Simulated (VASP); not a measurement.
Wanted: the native input for a VASP 6.6.1 run.

- Task: single point
- Functional: PBE
- Dispersion: D3(BJ)
- Potentials or basis: VASP PAW PBE potentials, release 64 (Al, As)
- Cutoff: 400 eV
- k mesh: 9 × 9 × 1
- Occupations: gaussian, width 0.05 eV
- Spin: no spin polarisation
- Dipole correction: yes
- Further INCAR settings: ALGO = Normal; EDIFF = 1e-06; NBANDS = 16; NELMDL = -8

The structure of AlAs lies in POSCAR:

```
AlAs
1.0
    4.0381638309      0.0000000000      0.0000000000
   -2.0190819154      3.4971524622      0.0000000000
    0.0000000000      0.0000000000     18.4172773539
Al As
2 2
Direct
    0.3333333333      0.6666666667      0.2692384212
    0.1111111111      0.8888888889      0.4999260845
    0.6666666667      0.3333333333      0.2443357894
    0.4444444444      0.5555555556      0.4750234526
```

This cell differs from its parent crystal: layers slid over each other.

One way to write it, as run:

INCAR

```
SYSTEM = AlAs
ALGO     = Normal         ! electronic algorithm
DIPOL    = 0.5 0.5 0.372
EDIFF    = 1E-6           ! SCF threshold, eV
ENCUT    = 400            ! plane-wave cutoff, eV
GGA      = PE             ! functional
GGA_COMPAT= .FALSE.      
IDIPOL   = 3            
ISIF     = 2              ! what is computed and relaxed
ISMEAR   = 0              ! smearing method
IVDW     = 12             ! dispersion correction
LASPH    = .TRUE.         ! aspherical terms in the spheres
LCHARG   = .FALSE.        ! write CHGCAR
LDIPOL   = .TRUE.       
LREAL    = .FALSE.        ! projectors in reciprocal space
LWAVE    = .FALSE.        ! write WAVECAR
NBANDS   = 16             ! bands
NELM     = 120            ! most SCF steps
NELMDL   = -8           
PREC     = Accurate       ! precision mode
SIGMA    = 0.05           ! smearing width, eV
```

KPOINTS

```
k-points
0
G
  9 9 1
  0 0 0
```

Potentials or basis: VASP PAW PBE potentials, release 64 (Al, As).

Run with:

```console
$ cat potpaw_PBE.64/Al/POTCAR potpaw_PBE.64/As/POTCAR > POTCAR
$ mpirun -np 1 vasp_std > vasp.out
```

It gave:

```json
{"Largest force": "0.195 eV/Å", "Band gap on the k mesh": "0.84 eV (least direct gap 1.08 eV)", "Dispersion energy per atom": "-0.177 eV"}
```

Caveat: the cell differs from its parent crystal (layers slid over each other).

Wall time 84 s on 1 thread of Intel Xeon 8481C, with other jobs on the host, peak memory 0.32 GiB.
